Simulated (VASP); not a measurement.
# CdS (F-43m) in VASP: further runs

CdS is run at these levels: LDA; tasks: single point, relaxation of cell and atoms.

Program: VASP 6.6.1. These are calculated values, not measurements. Logs are shortened: lines on timing, memory, paths and dates and some standing lists are left out, and cuts for length are marked.

**1. The cell of the first run**

Symmetry: F-43m, No. 216, cubic system. Conventional cell: a = 5.757 Å, b = 5.757 Å, c = 5.757 Å, α = 90.00°, β = 90.00°, γ = 90.00°. Cd (site symmetry -43m) has 4 S at 2.49 Å within 3.3 Å. Within 3.3 Å of S (site symmetry -43m) lie 4 Cd at 2.49 Å.

**2. Single point, LDA**

INCAR

```
ALGO = Normal
EDIFF = 1E-7
ENCUT = 520
ISIF = 2
ISMEAR = -1
LASPH = True
LCHARG = True
LELF = True
LREAL = False
LVHAR = True
LWAVE = False
NBANDS = 16
NELM = 100
PREC = Accurate
SIGMA = 0.08
```

KPOINTS

```
k-points
0
Gamma
  14 14 14
```

POSCAR

```
CdS
1.0
    0.0000000000      2.8782620995      2.8782620995
    2.8782620995      0.0000000000      2.8782620995
    2.8782620995      2.8782620995      0.0000000000
Cd S
1 1
Direct
    0.0000000000      0.0000000000      0.0000000000
    0.7500000000      0.7500000000      0.7500000000
```

Potentials or basis: VASP PAW LDA potentials, release 64 (Cd, S).

Launch:

```sh
cat potpaw_LDA.64/Cd/POTCAR potpaw_LDA.64/S/POTCAR > POTCAR
mpirun -np 1 vasp_std > vasp.out
```

OUTCAR:

```text
EDIFF = 1E-7
   ENCUT = 520
   ISIF = 2
   ISMEAR = -1
   LASPH = True
   LREAL = False
   NELM = 100
   PREC = Accurate

 ion  position               nearest neighbor table
   1  0.000  0.000  0.000-   2 2.49   2 2.49   2 2.49   2 2.49
   2  0.750  0.750  0.750-   1 2.49   1 2.49   1 2.49   1 2.49

  LATTYP: Found a face centered cubic cell.
 ALAT       =     5.7565241990

  Lattice vectors:

 A1 = (   0.0000000000,   2.8782620995,   2.8782620995)
 A2 = (   2.8782620995,   0.0000000000,   2.8782620995)
 A3 = (   2.8782620995,   2.8782620995,   0.0000000000)

Analysis of symmetry for initial positions (statically):
=====================================================================
 Subroutine PRICEL returns:
 Original cell was already a primitive cell.

 Routine SETGRP: Setting up the symmetry group for a
 face centered cubic supercell.

 Subroutine GETGRP returns: Found 24 space group operations
 (whereof 24 operations were pure point group operations)
 out of a pool of 48 trial point group operations.

The static configuration has the point symmetry T_d .

Analysis of symmetry for dynamics (positions and initial velocities):
=====================================================================
 Subroutine PRICEL returns:
 Original cell was already a primitive cell.

 Routine SETGRP: Setting up the symmetry group for a
 face centered cubic supercell.

 Subroutine GETGRP returns: Found 24 space group operations
 (whereof 24 operations were pure point group operations)
 out of a pool of 48 trial point group operations.

The dynamic configuration has the point symmetry T_d .

 Subroutine INISYM returns: Found 24 space group operations
 (whereof 24 operations are pure point group operations),
 and found     1 'primitive' translations

----------------------------------------------------------------------------------------

                                     Primitive cell

  volume of cell :      47.6893

  direct lattice vectors                    reciprocal lattice vectors
     0.000000000  2.878262100  2.878262100    -0.173715938  0.173715938  0.173715938
     2.878262100  0.000000000  2.878262100     0.173715938 -0.173715938  0.173715938
     2.878262100  2.878262100  0.000000000     0.173715938  0.173715938 -0.173715938

  length of vectors
     4.070477297  4.070477297  4.070477297     0.300884830  0.300884830  0.300884830

  position of ions in fractional coordinates (direct lattice)
     0.000000000  0.000000000  0.000000000
     0.750000000  0.750000000  0.750000000

  ion indices of the primitive-cell ions
   primitive index   ion index
                 1           1
                 2           2

----------------------------------------------------------------------------------------

 KPOINTS: k-points

Automatic generation of k-mesh.
 Grid dimensions read from file:
 generate k-points for:   14   14   14

 Generating k-lattice:

  Cartesian coordinates                     Fractional coordinates (reciprocal lattice)
    -0.012408281  0.012408281  0.012408281     0.071428571  0.000000000  0.000000000
     0.012408281 -0.012408281  0.012408281     0.000000000  0.071428571  0.000000000
     0.012408281  0.012408281 -0.012408281     0.000000000  0.000000000  0.071428571

  Length of vectors
     0.021491774  0.021491774  0.021491774

  Shift w.r.t. Gamma in fractional coordinates (k-lattice)
     0.000000000  0.000000000  0.000000000

 Subroutine IBZKPT returns following result:
 ===========================================

 Found    104 irreducible k-points:

 Following reciprocal coordinates:
            Coordinates               Weight
  0.000000  0.000000  0.000000      1.000000
  0.071429  0.000000  0.000000      8.000000
  0.142857  0.000000  0.000000      8.000000
  0.214286  0.000000  0.000000      8.000000
  0.285714  0.000000  0.000000      8.000000
  0.357143  0.000000  0.000000      8.000000
[... 16 lines left out ...]
  0.214286  0.142857  0.000000     24.000000
  0.285714  0.142857  0.000000     24.000000
 [... further k-points ...]
   k-points           NKPTS =    104   k-points in BZ     NKDIM =    104   number of bands    NBANDS=     16
   number of dos      NEDOS =    301   number of ions     NIONS =      2
   total plane-waves  NPLWV =  27000
   dimension x,y,z NGX =    30 NGY =   30 NGZ =   30
   dimension x,y,z NGXF=    60 NGYF=   60 NGZF=   60
   ions per type =               1   1
   NGX,Y,Z   is equivalent  to a cutoff of  12.25, 12.25, 12.25 a.u.
   NGXF,Y,Z  is equivalent  to a cutoff of  24.51, 24.51, 24.51 a.u.
 SYSTEM =  unknown system
   PREC   = accura    normal or accurate (medium, high low for compatibility)
   ISTART =      0    job   : 0-new  1-cont  2-samecut
   ICHARG =      2    charge: 1-file 2-atom 10-const
   ISPIN  =      1    spin polarized calculation?
   LNONCOLLINEAR =      F non collinear calculations
   LSORBIT =      F    spin-orbit coupling
   LASPH  =      T    aspherical Exc in radial PAW
   ENCUT  =  520.0 eV  38.22 Ry    6.18 a.u.   7.57  7.57  7.57*2*pi/ulx,y,z
   NELM   =    100;   NELMIN=  2; NELMDL= -5     # of ELM steps
   EDIFF  = 0.1E-06   stopping-criterion for ELM
   LREAL  =      F    real-space projection
   EDIFFG = 0.1E-05   stopping-criterion for IOM
   NSW    =      0    number of steps for IOM
   IBRION =     -1    ionic relax: 0-MD 1-quasi-New 2-CG
   NFREE  =      0    steps in history (QN), initial steepest desc. (CG)
   ISIF   =      2    stress and relaxation
   ISYM   =      2    0-nonsym 1-usesym 2-fastsym
   POTIM  = 0.5000    time-step for ionic-motion
   TEBEG  =    0.0;   TEEND  =   0.0 temperature during run
   PSTRESS=    0.0 pullay stress
   NELECT =      18.0000    total number of electrons
   NUPDOWN=      -1.0000    fix difference up-down
   EMIN   =  10.00;   EMAX   =-10.00  energy-range for DOS
   EFERMI =   0.00;   METHOD = LEGACY
   ISMEAR =    -1;   SIGMA  =   0.08  broadening in eV -4-tet -1-fermi 0-gaus
   EFERMI_NEDOS =   21; number of points for ismear=-14 and -15
   IALGO  =     38    algorithm
   IMIX   =      4    mixing-type and parameters
     AMIX     =   0.40;   BMIX     =  1.00
     AMIX_MAG =   1.60;   BMIX_MAG =  1.00
  volume/ion in A,a.u.               =      23.84       160.91
  Fermi-wavevector in a.u.,A,eV,Ry     =   1.183111  2.235755 19.044763  1.399751
  Thomas-Fermi vector in A             =   2.319351
   LORBIT       =      0    0 simple, 1 ext, 2 COOP (PROOUT), +10 PAW based schemes
   GGA     = CA    functional components
   LHFCALC =     F    Hartree Fock is set to
   AEXX    =    0.0000 exact exchange contribution
   IVDW    =     0    specifies the selected vdW correction
   LEPSILON=     F    determine dielectric tensor
   LRPA    =     F    only Hartree local field effects (RPA)
 non-spin polarized calculation
  energy-cutoff  :      520.00
  volume of cell :       47.69
 maximum number of plane-waves:      1308
   NGX = 15   NGY = 15   NGZ = 15

 number of electron      18.0000008 magnetization

 Free energy of the ion-electron system (eV)
  ---------------------------------------------------
  ext. energy  EPLUGINS =         0.00000000
  ---------------------------------------------------
  free energy    TOTEN  =        -7.40717369 eV

  energy without entropy =       -7.40716223  energy(sigma->0) =       -7.40716796

 E-fermi :   2.1064     XC(G=0):  -9.7672

 val. band max:        1.4827347730   @ k =   0.0000   0.0000   0.0000
 cond. band min:       2.4604517307   @ k =   0.0000   0.0000   0.0000
 fundamental gap:      0.9777169577
 Fermi energy:         2.1063612474

 k-point     1 :       0.0000    0.0000    0.0000
  band No.  band energies     occupation
      1     -11.1281      2.00000
      2      -6.4546      2.00000
      3      -6.4546      2.00000
      4      -6.4546      2.00000
      5      -5.9139      2.00000
      6      -5.9139      2.00000
[... 8 lines left out ...]
     15      12.9865      0.00000
     16      12.9865      0.00000

 k-point     2 :       0.0714    0.0000    0.0000
  band No.  band energies     occupation
      1     -11.1044      2.00000
      2      -6.4460      2.00000
      3      -6.4460      2.00000
      4      -6.4382      2.00000
      5      -5.9146      2.00000
      6      -5.9146      2.00000
[... 8 lines left out ...]
     15      12.6670      0.00000
     16      13.0824      0.00000

 k-point     3 :       0.1429    0.0000    0.0000
  band No.  band energies     occupation
      1     -11.0377      2.00000
      2      -6.4225      2.00000
      3      -6.4225      2.00000
      4      -6.3838      2.00000
      5      -5.9154      2.00000
      6      -5.9154      2.00000
[... 8 lines left out ...]
     15      12.2148      0.00000
     16      13.2586      0.00000

 k-point     4 :       0.2143    0.0000    0.0000
  band No.  band energies     occupation
      1     -10.9409      2.00000
      2      -6.3910      2.00000
      3      -6.3910      2.00000
      4      -6.2781      2.00000
      5      -5.9131      2.00000
      6      -5.9131      2.00000
[... 8 lines left out ...]
     15      12.0137      0.00000
     16      12.8041      0.00000

 k-point     5 :       0.2857    0.0000    0.0000
  band No.  band energies     occupation
      1     -10.8331      2.00000
      2      -6.3604      2.00000
      3      -6.3604      2.00000
      4      -6.1070      2.00000
      5      -5.9046      2.00000
      6      -5.9046      2.00000
[... 8 lines left out ...]
     15      12.2022      0.00000
     16      12.4249      0.00000

 k-point     6 :       0.3571    0.0000    0.0000
  band No.  band energies     occupation
      1     -10.7362      2.00000
      2      -6.3376      2.00000
      3      -6.3376      2.00000
      4      -5.8906      2.00000
      5      -5.8906      2.00000
      6      -5.8710      2.00000
[... 8 lines left out ...]
     15      12.7671      0.00000
     16      12.7671      0.00000

 k-point     7 :       0.4286    0.0000    0.0000
  band No.  band energies     occupation
      1     -10.6695      2.00000
      2      -6.3248      2.00000
      3      -6.3248      2.00000
      4      -5.8770      2.00000
      5      -5.8770      2.00000
      6      -5.6180      2.00000
[... 8 lines left out ...]
     15      13.5474      0.00000
     16      13.5474      0.00000

 k-point     8 :       0.5000    0.0000    0.0000
  band No.  band energies     occupation
      1     -10.6458      2.00000
      2      -6.3209      2.00000
      3      -6.3209      2.00000
      4      -5.8714      2.00000
      5      -5.8714      2.00000
      6      -5.4925      2.00000
[... 8 lines left out ...]
     15      14.0543      0.00000
     16      14.0543      0.00000

 k-point     9 :       0.0714    0.0714    0.0000
  band No.  band energies     occupation
      1     -11.0965      2.00000
      2      -6.4423      2.00000
      3      -6.4383      2.00000
      4      -6.4383      2.00000
      5      -5.9208      2.00000
      6      -5.9090      2.00000
[... 8 lines left out ...]
     15      13.0187      0.00000
     16      13.2425      0.00000
[... 172 lines left out ...]
 k-point    19 :      -0.2143    0.0714    0.0000
  band No.  band energies     occupation
      1     -10.8893      2.00000
      2      -6.3790      2.00000
      3      -6.3641      2.00000
      4      -6.2182      2.00000
      5      -5.9264      2.00000
      6      -5.8936      2.00000
[... 8 lines left out ...]
     15      12.3522      0.00000
     16      13.2427      0.00000

 k-point    20 :      -0.1429    0.0714    0.0000
  band No.  band energies     occupation
      1     -10.9897      2.00000
      2      -6.4113      2.00000
      3      -6.3955      2.00000
      4      -6.3434      2.00000
      5      -5.9267      2.00000
      6      -5.9036      2.00000
[... 8 lines left out ...]
     15      12.2900      0.00000
     16      13.6726      0.00000

 k-point    21 :      -0.0714    0.0714    0.0000
  band No.  band energies     occupation
      1     -11.0664      2.00000
      2      -6.4360      2.00000
      3      -6.4251      2.00000
      4      -6.4128      2.00000
      5      -5.9213      2.00000
      6      -5.9094      2.00000
[... 8 lines left out ...]
     15      12.5335      0.00000
     16      13.5456      0.00000

 k-point    22 :       0.1429    0.1429    0.0000
  band No.  band energies     occupation
      1     -11.0079      2.00000
      2      -6.4016      2.00000
      3      -6.3912      2.00000
      4      -6.3912      2.00000
      5      -5.9379      2.00000
      6      -5.8952      2.00000
[... 8 lines left out ...]
     15      13.1131      0.00000
     16      14.3943      0.00000

 k-point    23 :       0.2143    0.1429    0.0000
  band No.  band energies     occupation
      1     -10.9357      2.00000
      2      -6.3800      2.00000
      3      -6.3570      2.00000
      4      -6.3256      2.00000
      5      -5.9431      2.00000
      6      -5.8866      2.00000
[... 8 lines left out ...]
     15      13.0514      0.00000
     16      14.6267      0.00000

 k-point    24 :       0.2857    0.1429    0.0000
  band No.  band energies     occupation
      1     -10.8420      2.00000
      2      -6.3547      2.00000
      3      -6.3215      2.00000
      4      -6.2086      2.00000
      5      -5.9311      2.00000
      6      -5.8773      2.00000
[... 8 lines left out ...]
     15      13.0706      0.00000
     16      14.1627      0.00000

 [... further k-points ...]

------------------------ aborting loop because EDIFF is reached ----------------------------------------

  FORCE on cell =-STRESS in cart. coord.  units (eV):
  Direction    XX          YY          ZZ          XY          YZ          ZX
  --------------------------------------------------------------------------------------
  -------------------------------------------------------------------------------------
  Total        0.1653174      0.1653174      0.1653174     -0.0000000      0.0000000     -0.0000000
  in kB        5.5540303      5.5540303      5.5540303     -0.0000000      0.0000000     -0.0000000
  external PRESSURE =       5.5540303 kB  Pullay stress =       0.0000000 kB

 VOLUME and BASIS-vectors are now :
 -----------------------------------------------------------------------------
  energy-cutoff  :      520.00
  volume of cell :       47.69
      direct lattice vectors                 reciprocal lattice vectors
     0.000000000  2.878262100  2.878262100    -0.173715938  0.173715938  0.173715938
     2.878262100  0.000000000  2.878262100     0.173715938 -0.173715938  0.173715938
     2.878262100  2.878262100  0.000000000     0.173715938  0.173715938 -0.173715938

 POSITION                                       TOTAL-FORCE (eV/Angst)
 -----------------------------------------------------------------------------------
      0.00000      0.00000      0.00000        -0.000000      0.000000     -0.000000
      4.31739      4.31739      4.31739         0.000000     -0.000000      0.000000
 -----------------------------------------------------------------------------------
    total drift:                                0.000000      0.000000      0.000000

  FREE ENERGIE OF THE ION-ELECTRON SYSTEM (eV)
  ---------------------------------------------------
  free  energy   TOTEN  =        -7.4071736937 eV

  energy  without entropy=       -7.4071622331  energy(sigma->0) =       -7.40716796
```

Run time: 1.7 min. Hardware: 1 thread of Oxide Virtual Turin-like, shared host; peak memory 0.17 GiB.

Results:

| Property | Result |
| --- | --- |
| Free energy | -7.4072 eV |
| Pressure | 0.6 GPa |
| Band gap on the k mesh | 0.98 eV |

A k mesh can miss the band edges.

**3. Relaxation of cell and atoms, LDA**

This run uses another cell than the first one, of 24.81 Å³/atom.

INCAR

```
SYSTEM = CdS
  ALGO = Normal
  EDIFF = 1E-6
  EDIFFG = -0.002
  ENCUT = 600
  GGA = CA
  IBRION = 2
  ISIF = 3
  ISMEAR = -1
  LASPH = .TRUE.
  LCHARG = .FALSE.
  LREAL = .FALSE.
  LWAVE = .FALSE.
  NELM = 60
  NSW = 100
  PREC = Accurate
  SIGMA = 0.08
```

KPOINTS

```
k-points
0
G
  14 14 14
  0 0 0
```

POSCAR

```
CdS
1.0
    0.0000000000      2.9165000000      2.9165000000
    2.9165000000      0.0000000000      2.9165000000
    2.9165000000      2.9165000000      0.0000000000
Cd S
1 1
Direct
    0.0000000000      0.0000000000      0.0000000000
    0.7500000000      0.7500000000      0.7500000000
```

Potentials or basis: VASP PAW LDA potentials, release 64 (Cd, S).

Launch:

```sh
cat potpaw_LDA.64/Cd/POTCAR potpaw_LDA.64/S/POTCAR > POTCAR
mpirun -np 1 vasp_std > vasp.out
```

Wall time 6.9 min (1 thread of Oxide Virtual Turin-like, shared host); peak memory 0.21 GiB.

The run converged. Its results:

| Quantity | Value |
| --- | --- |
| Free energy | -7.4083 eV |
| Relaxed volume | 24.03 Å³/atom |
| Relaxed cell | a = 4.081 Å, b = 4.081 Å, c = 4.081 Å, α = 60.00°, β = 60.00°, γ = 60.00° |
| Space group after relaxing (to 0.1 Å) | F-43m (No. 216) |
| Energy gained by relaxing | 5.1 meV/atom |
| Ionic steps | 7 |
| Pressure after relaxing | 0.0 GPa |
| Band gap on the k mesh | 0.96 eV |

The path:
| step | energy change (eV) | largest force (eV/Å) | pressure (GPa) | volume (Å³) |
| --- | --- | --- | --- | --- |
| 1 | 0.0000 | 0.0000 | -2.01 | 49.62 |
| 2 | -0.0083 | 0.0000 | 0.91 | 47.41 |
| 3 | -0.0102 | 0.0000 | -0.02 | 48.04 |
| 4 | -0.0102 | 0.0000 | 0.03 | 48.01 |
| 5 | -0.0102 | 0.0000 | 0.03 | 48.04 |
| 6 | -0.0102 | 0.0000 | -0.12 | 48.13 |
| 7 | -0.0102 | 0.0000 | 0.00 | 48.06 |

Final structure:
```yaml
crystal:
  lattice:
    - [0.00000, 2.88567, 2.88567]
    - [2.88567, 0.00000, 2.88567]
    - [2.88567, 2.88567, 0.00000]
  atoms:
    - { symbol: Cd, position: [0.00000, 0.00000, 0.00000] }
    - { symbol: S, position: [0.75000, 0.75000, 0.75000] }
```

Levels at points of the mesh, in eV from the valence-band top:
```
           k point  band 5  band 6  band 7  band 8  band 9  band 10  band 11  band 12  band 13
(0.00, 0.00, 0.00)   -7.38   -7.38    0.00    0.00    0.00     0.96     6.35     6.35     6.35
(0.50, 0.00, 0.00)   -7.33   -6.96   -4.72   -0.82   -0.82     2.83     6.84     6.84     7.32
(0.50, 0.50, 0.00)   -7.28   -6.89   -4.20   -2.04   -2.04     3.26     4.20     9.10    10.74
```
